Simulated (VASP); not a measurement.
# ZnSe (Pmm2) in VASP: single point with PBE

Aim: the single point of ZnSe with PBE.

Program: VASP 6.6.1. These are calculated values, not measurements. Logs are shortened: lines on timing, memory, paths and dates and some standing lists are left out, and cuts for length are marked.

## Step 1: The cell of the first run

Symmetry: Pmm2, No. 25, orthorhombic system. The conventional cell has a = 4.053 Å, b = 4.053 Å, c = 11.714 Å, α = 90.00°, β = 90.00°, γ = 90.00°. Within 3.3 Å of Zn (site symmetry mm2) lie 4 Se at 2.48 Å. Zn (site symmetry mm2) has 4 Se at 2.48 Å within 3.3 Å. Within 3.3 Å of Zn (site symmetry mm2) lie 4 Se at 2.48 Å. Zn (site symmetry mm2) has 4 Se at 2.48 to 2.63 Å within 3.3 Å. Within 3.3 Å of Se (site symmetry mm2) lie 4 Zn at 2.48 Å. Se (site symmetry mm2) has 4 Zn at 2.48 Å within 3.3 Å. Within 3.3 Å of Se (site symmetry mm2) lie 4 Zn at 2.48 Å. Within 3.3 Å of Se (site symmetry mm2) lie 4 Zn at 2.48 to 2.63 Å.

## Step 2: Single point, PBE (the distance across one plane changed)

Input file INCAR:

```
SYSTEM = ZnSe
PREC = Accurate
ENCUT = 500
EDIFF = 1E-6
ISMEAR = 0
SIGMA = 0.05
LREAL = .False.
LASPH = .True.
NELM = 120
ALGO = Normal
ISIF = 2
LWAVE = .False.
LCHARG = .False.
GGA = PE
NBANDS = 46
GGA_COMPAT = .False.
```

Input file KPOINTS:

```
regular mesh
0
Gamma
  7 7 3
  0 0 0
```

Input file POSCAR:

```
ZnSe
1.0
   -2.8659201399     -2.8659201399      0.0000000000
    2.8659201399     -2.8659201399      0.0000000000
    0.0000000000      0.0000000000     11.7136805597
Zn Se
4 4
Direct
    0.5000000000      0.5000000000      0.1834982689
    0.0000000000      0.0000000000      0.4281626274
    0.5000000000      0.5000000000      0.6728269859
    0.0000000000      0.0000000000      0.9174913444
    0.5000000000      0.0000000000      0.3058304481
    0.0000000000      0.5000000000      0.5504948066
    0.5000000000      0.0000000000      0.7951591652
    0.0000000000      0.5000000000      0.0611660896
```

Potentials or basis: VASP PAW PBE potentials, release 64 (Zn, Se).

Run with:

```sh
cat potpaw_PBE.64/Zn/POTCAR potpaw_PBE.64/Se/POTCAR > POTCAR
mpirun -np 1 vasp_std > vasp.out
```

OUTCAR:

```text
SYSTEM = ZnSe
   PREC = Accurate
   ENCUT = 500
   EDIFF = 1E-6
   ISMEAR = 0
   LREAL = .False.
   LASPH = .True.
   NELM = 120
   ISIF = 2
   GGA = PE

 ion  position               nearest neighbor table
   1  0.500  0.500  0.183-   5 2.48   5 2.48   8 2.48   8 2.48
   2  0.000  0.000  0.428-   6 2.48   6 2.48   5 2.48   5 2.48
   3  0.500  0.500  0.673-   7 2.48   7 2.48   6 2.48   6 2.48
   4  0.000  0.000  0.917-   7 2.48   7 2.48   8 2.63   8 2.63
   5  0.500  0.000  0.306-   1 2.48   1 2.48   2 2.48   2 2.48
   6  0.000  0.500  0.550-   2 2.48   2 2.48   3 2.48   3 2.48
   7  0.500  0.000  0.795-   4 2.48   4 2.48   3 2.48   3 2.48
   8  0.000  0.500  0.061-   1 2.48   1 2.48   4 2.63   4 2.63

  LATTYP: Found a simple tetragonal cell.
 ALAT       =     4.0530231305
 C/A-ratio  =     2.8901094769

  Lattice vectors:

 A1 = (  -2.8659201399,  -2.8659201399,   0.0000000000)
 A2 = (   2.8659201399,  -2.8659201399,   0.0000000000)
 A3 = (   0.0000000000,   0.0000000000,  11.7136805597)

Analysis of symmetry for initial positions (statically):
=====================================================================
 Subroutine PRICEL returns:
 Original cell was already a primitive cell.

 Routine SETGRP: Setting up the symmetry group for a
 simple tetragonal supercell.

 Subroutine GETGRP returns: Found  4 space group operations
 (whereof  4 operations were pure point group operations)
 out of a pool of 16 trial point group operations.

The static configuration has the point symmetry C_2v.

Analysis of symmetry for dynamics (positions and initial velocities):
=====================================================================
 Subroutine PRICEL returns:
 Original cell was already a primitive cell.

 Routine SETGRP: Setting up the symmetry group for a
 simple tetragonal supercell.

 Subroutine GETGRP returns: Found  4 space group operations
 (whereof  4 operations were pure point group operations)
 out of a pool of 16 trial point group operations.

The dynamic configuration has the point symmetry C_2v.

 Subroutine INISYM returns: Found  4 space group operations
 (whereof  4 operations are pure point group operations),
 and found     1 'primitive' translations

----------------------------------------------------------------------------------------

                                     Primitive cell

  volume of cell :     192.4206

  direct lattice vectors                    reciprocal lattice vectors
    -2.865920140 -2.865920140  0.000000000    -0.174464038 -0.174464038  0.000000000
     2.865920140 -2.865920140  0.000000000     0.174464038 -0.174464038  0.000000000
     0.000000000  0.000000000 11.713680560     0.000000000  0.000000000  0.085370264

  length of vectors
     4.053023131  4.053023131 11.713680560     0.246729409  0.246729409  0.085370264

  position of ions in fractional coordinates (direct lattice)
     0.500000000  0.500000000  0.183498269
     0.000000000  0.000000000  0.428162627
     0.500000000  0.500000000  0.672826986
     0.000000000  0.000000000  0.917491344
     0.500000000  0.000000000  0.305830448
     0.000000000  0.500000000  0.550494807
     0.500000000  0.000000000  0.795159165
     0.000000000  0.500000000  0.061166090

  ion indices of the primitive-cell ions
   primitive index   ion index
                 1           1
                 2           2
                 3           3
                 4           4
                 5           5
                 6           6
                 7           7
                 8           8

----------------------------------------------------------------------------------------

 KPOINTS: regular mesh

Automatic generation of k-mesh.
 Grid dimensions read from file:
 generate k-points for:    7    7    3

 Generating k-lattice:

  Cartesian coordinates                     Fractional coordinates (reciprocal lattice)
    -0.024923434 -0.024923434  0.000000000     0.142857143  0.000000000  0.000000000
     0.024923434 -0.024923434  0.000000000     0.000000000  0.142857143  0.000000000
     0.000000000  0.000000000  0.028456755     0.000000000  0.000000000  0.333333333

  Length of vectors
     0.035247058  0.035247058  0.028456755

  Shift w.r.t. Gamma in fractional coordinates (k-lattice)
     0.000000000  0.000000000  0.000000000

 Subroutine IBZKPT returns following result:
 ===========================================

 Found     32 irreducible k-points:

 Following reciprocal coordinates:
            Coordinates               Weight
  0.000000  0.000000  0.000000      1.000000
  0.142857  0.000000  0.000000      2.000000
  0.000000  0.142857  0.000000      2.000000
  0.285714  0.000000  0.000000      2.000000
  0.000000  0.285714  0.000000      2.000000
  0.428571  0.000000  0.000000      2.000000
[... 16 lines left out ...]
  0.000000  0.428571  0.333333      4.000000
  0.142857  0.142857  0.333333      8.000000
 [... further k-points ...]
   k-points           NKPTS =     32   k-points in BZ     NKDIM =     32   number of bands    NBANDS=     46
   number of dos      NEDOS =    301   number of ions     NIONS =      8
   total plane-waves  NPLWV =  81000
   dimension x,y,z NGX =    30 NGY =   30 NGZ =   90
   dimension x,y,z NGXF=    60 NGYF=   60 NGZF=  180
   ions per type =               4   4
   NGX,Y,Z   is equivalent  to a cutoff of  12.31, 12.31, 12.77 a.u.
   NGXF,Y,Z  is equivalent  to a cutoff of  24.61, 24.61, 25.55 a.u.
 SYSTEM =  ZnSe
   PREC   = accura    normal or accurate (medium, high low for compatibility)
   ISTART =      0    job   : 0-new  1-cont  2-samecut
   ICHARG =      2    charge: 1-file 2-atom 10-const
   ISPIN  =      1    spin polarized calculation?
   LNONCOLLINEAR =      F non collinear calculations
   LSORBIT =      F    spin-orbit coupling
   LASPH  =      T    aspherical Exc in radial PAW
   ENCUT  =  500.0 eV  36.75 Ry    6.06 a.u.   7.39  7.39 21.36*2*pi/ulx,y,z
   NELM   =    120;   NELMIN=  2; NELMDL= -5     # of ELM steps
   EDIFF  = 0.1E-05   stopping-criterion for ELM
   LREAL  =      F    real-space projection
   EDIFFG = 0.1E-04   stopping-criterion for IOM
   NSW    =      0    number of steps for IOM
   IBRION =     -1    ionic relax: 0-MD 1-quasi-New 2-CG
   NFREE  =      0    steps in history (QN), initial steepest desc. (CG)
   ISIF   =      2    stress and relaxation
   ISYM   =      2    0-nonsym 1-usesym 2-fastsym
   POTIM  = 0.5000    time-step for ionic-motion
   TEBEG  =    0.0;   TEEND  =   0.0 temperature during run
   PSTRESS=    0.0 pullay stress
   NELECT =      72.0000    total number of electrons
   NUPDOWN=      -1.0000    fix difference up-down
   EMIN   =  10.00;   EMAX   =-10.00  energy-range for DOS
   EFERMI =   0.00;   METHOD = LEGACY
   ISMEAR =     0;   SIGMA  =   0.05  broadening in eV -4-tet -1-fermi 0-gaus
   EFERMI_NEDOS =   21; number of points for ismear=-14 and -15
   IALGO  =     38    algorithm
   IMIX   =      4    mixing-type and parameters
     AMIX     =   0.40;   BMIX     =  1.00
     AMIX_MAG =   1.60;   BMIX_MAG =  1.00
  volume/ion in A,a.u.               =      24.05       162.31
  Fermi-wavevector in a.u.,A,eV,Ry     =   1.179692  2.229294 18.934850  1.391672
  Thomas-Fermi vector in A             =   2.315998
   LORBIT       =      0    0 simple, 1 ext, 2 COOP (PROOUT), +10 PAW based schemes
   GGA     = PE    functional components
   LHFCALC =     F    Hartree Fock is set to
   AEXX    =    0.0000 exact exchange contribution
   IVDW    =     0    specifies the selected vdW correction
   LEPSILON=     F    determine dielectric tensor
   LRPA    =     F    only Hartree local field effects (RPA)
 non-spin polarized calculation
 Gauss-broadening in eV      SIGMA  =   0.05
  energy-cutoff  :      500.00
  volume of cell :      192.42
 maximum number of plane-waves:      4931
 NGX is ok and might be reduce to    30
   NGX = 15   NGY = 15   NGZ = 43

 number of electron      72.0000034 magnetization

 Free energy of the ion-electron system (eV)
  ---------------------------------------------------
  ext. energy  EPLUGINS =         0.00000000
  ---------------------------------------------------
  free energy    TOTEN  =       -24.00721581 eV

  energy without entropy =      -24.00721581  energy(sigma->0) =      -24.00721581

 E-fermi :   1.4742     XC(G=0):  -9.0711

 val. band max:        1.2618390394   @ k =   0.0000   0.0000   0.0000
 cond. band min:       2.2094363984   @ k =   0.0000   0.0000   0.0000
 fundamental gap:      0.9475973590
 Fermi energy:         1.4742177342

 k-point     1 :       0.0000    0.0000    0.0000
  band No.  band energies     occupation
      1     -11.8497      2.00000
      2     -11.4675      2.00000
      3     -11.2500      2.00000
      4     -10.7645      2.00000
      5      -5.3248      2.00000
      6      -5.2942      2.00000
[... 38 lines left out ...]
     45       6.9902      0.00000
     46       6.9920      0.00000

 k-point     2 :       0.1429    0.0000    0.0000
  band No.  band energies     occupation
      1     -11.7724      2.00000
      2     -11.4176      2.00000
      3     -11.2069      2.00000
      4     -10.7511      2.00000
      5      -5.3048      2.00000
      6      -5.2882      2.00000
[... 38 lines left out ...]
     45       7.0654      0.00000
     46       7.4142      0.00000

 k-point     3 :       0.0000    0.1429    0.0000
  band No.  band energies     occupation
      1     -11.7726      2.00000
      2     -11.4176      2.00000
      3     -11.2087      2.00000
      4     -10.7557      2.00000
      5      -5.3032      2.00000
      6      -5.2884      2.00000
[... 1018 lines left out ...]
     45       7.6766      0.00000
     46       7.8698      0.00000

 k-point    24 :       0.1429    0.1429    0.3333
  band No.  band energies     occupation
      1     -11.6776      2.00000
      2     -11.4390      2.00000
      3     -11.0942      2.00000
      4     -10.7601      2.00000
      5      -5.2917      2.00000
      6      -5.2839      2.00000
[... 38 lines left out ...]
     45       7.5241      0.00000
     46       7.5927      0.00000

 [... further k-points ...]

------------------------ aborting loop because EDIFF is reached ----------------------------------------

  FORCE on cell =-STRESS in cart. coord.  units (eV):
  Direction    XX          YY          ZZ          XY          YZ          ZX
  --------------------------------------------------------------------------------------
  -------------------------------------------------------------------------------------
  Total       -0.5389023     -0.5389023     -1.7221996      0.2920343      0.0000000      0.0000000
  in kB       -4.4871348     -4.4871348    -14.3397811      2.4316042      0.0000000      0.0000000
  external PRESSURE =      -7.7713502 kB  Pullay stress =       0.0000000 kB

 VOLUME and BASIS-vectors are now :
 -----------------------------------------------------------------------------
  energy-cutoff  :      500.00
  volume of cell :      192.42
      direct lattice vectors                 reciprocal lattice vectors
    -2.865920140 -2.865920140  0.000000000    -0.174464038 -0.174464038  0.000000000
     2.865920140 -2.865920140  0.000000000     0.174464038 -0.174464038  0.000000000
     0.000000000  0.000000000 11.713680560     0.000000000  0.000000000  0.085370264

 POSITION                                       TOTAL-FORCE (eV/Angst)
 -----------------------------------------------------------------------------------
      0.00000     -2.86592      2.14944        -0.000000     -0.000000     -0.167584
      0.00000      0.00000      5.01536         0.000000      0.000000     -0.080785
      0.00000     -2.86592      7.88128        -0.000000     -0.000000     -0.081887
      0.00000      0.00000     10.74720         0.000000      0.000000      0.798460
     -1.43296     -1.43296      3.58240         0.000000      0.000000      0.079233
      1.43296     -1.43296      6.44832         0.000000      0.000000      0.083266
     -1.43296     -1.43296      9.31424         0.000000      0.000000      0.205657
      1.43296     -1.43296      0.71648         0.000000      0.000000     -0.836360
 -----------------------------------------------------------------------------------
    total drift:                                0.000000     -0.000000     -0.000036

  FREE ENERGIE OF THE ION-ELECTRON SYSTEM (eV)
  ---------------------------------------------------
  free  energy   TOTEN  =       -24.0072158148 eV

  energy  without entropy=      -24.0072158148  energy(sigma->0) =      -24.00721581
```

Run time: 3.2 min. Hardware: 1 thread of Oxide Virtual Turin-like, shared host; peak memory 0.35 GiB.

Results:

```
Free energy            : -24.0072 eV
Pressure               : -0.8 GPa
Largest force          : 0.836 eV/Å
Band gap on the k mesh : 0.95 eV
```

Forces in eV/Å, atoms in the order of the input:
```
Zn   0.000  0.000 -0.168
Zn   0.000  0.000 -0.081
Zn   0.000  0.000 -0.082
Zn   0.000  0.000  0.798
Se   0.000  0.000  0.079
Se   0.000  0.000  0.083
Se   0.000  0.000  0.206
Se   0.000  0.000 -0.836
```

Stress tensor (GPa, compression positive):
```
-0.45  0.24  0.00
 0.24 -0.45  0.00
 0.00  0.00 -1.43
```

Levels at points of the mesh, in eV from the valence-band top:
| k point | band 34 | band 35 | band 36 | band 37 | band 38 | band 39 |
| --- | --- | --- | --- | --- | --- | --- |
| (0.00, 0.00, 0.00) | -0.16 | -0.09 | 0.00 | 0.95 | 3.02 | 3.40 |

Caveat: the cell differs from its parent crystal (the distance across one plane changed).
